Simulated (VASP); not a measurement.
Si, 2 atoms in the cell. Symmetry: Fd-3m, No. 227, cubic system. Conventional cell: a = 5.430 Å, b = 5.430 Å, c = 5.430 Å, α = 90.00°, β = 90.00°, γ = 90.00°. Si (site symmetry -43m) has 4 Si at 2.35 Å within 3.1 Å. 

```yaml
Program: VASP 6.6.1
Task: relaxation of cell and atoms
Functional: LDA
Potentials_or_basis: VASP PAW LDA potentials, release 64 (Si)
Cutoff: 500 eV
k_mesh: 8 × 8 × 8
Occupations: fermi-dirac, width 0.05 eV
Spin: no spin polarisation
Dipole_correction: no
Further_INCAR_settings: ALGO = Normal; EDIFF = 1e-07; IBRION = 2; EDIFFG = -0.03; NSW = 80; ISIF = 3
```

Potentials or basis: VASP PAW LDA potentials, release 64 (Si).

Command:

```sh
$ cat potpaw_LDA.64/Si/POTCAR > POTCAR
$ mpirun -np 1 vasp_std > vasp.out
```

Hardware: 1 thread of AMD EPYC 7R43 64-Core Processor (Zen 3), on a shared host.

Question: Estimate the wall time of this run.

Answer: Run time: 18 s on 1 thread of AMD EPYC 7R43 64-Core Processor (Zen 3) (shared host), peak memory 0.09 GiB. Counts: scf iterations 23, k points 29, ion steps 3.
